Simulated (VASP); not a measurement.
Set up this calculation in VASP 6.6.1, as the native input.

```
Task                   : single point
Functional             : PBEsol
Potentials or basis    : VASP PAW PBE potentials, release 64 (Nb_sv, H)
Cutoff                 : 520 eV
k mesh                 : 16 × 16 × 16
Occupations            : gaussian, width 0.15 eV
Spin                   : no spin polarisation
Dipole correction      : no
Further INCAR settings : ALGO = Fast; EDIFF = 1e-07; NBANDS = 14
```

The structure of NbH2 lies in POSCAR:

```
NbH2
1.0
    0.2828721099      2.4086645188      2.4086645188
    2.4086645188      0.2828721099      2.4086645188
    2.4086645188      2.4086645188      0.2828721099
Nb H
1 2
Direct
    0.0000000000      0.0000000000      0.0000000000
    0.2500000000      0.2500000000      0.2500000000
    0.7500000000      0.7500000000      0.7500000000
```

One way to write it, as run:

INCAR

```
PREC = Accurate
ENCUT = 520
EDIFF = 1E-7
ISMEAR = 0
SIGMA = 0.15
LREAL = F
LASPH = T
NELM = 80
ALGO = Fast
ISIF = 2
LWAVE = F
LCHARG = T
GGA = PS
LELF = T
LVHAR = T
NBANDS = 14
```

KPOINTS

```
regular mesh
0
Gamma
  16 16 16
```

Potentials or basis: VASP PAW PBE potentials, release 64 (Nb_sv, H).

Launch:

```sh
$ cat potpaw_PBE.64/Nb_sv/POTCAR potpaw_PBE.64/H/POTCAR > POTCAR
$ mpirun -np 1 vasp_std > vasp.out
```

Results of the run:

```yaml
Pressure: 7.6 GPa
Largest_force: 0.725 eV/Å
Band_gap_on_the_k_mesh: zero (an odd number of electrons rules out a gap without spin polarisation)
```

Caveat: the cell stands under pressure; the PAW data sets were made with another functional, which shifts forces and pressure a little; an odd number of electrons without spin polarisation forces a metal; a magnetic or distorted state may lie lower.

It took 7.8 min on 1 thread of Oxide Virtual Turin-like Processor, on a shared host, peak memory 0.23 GiB.
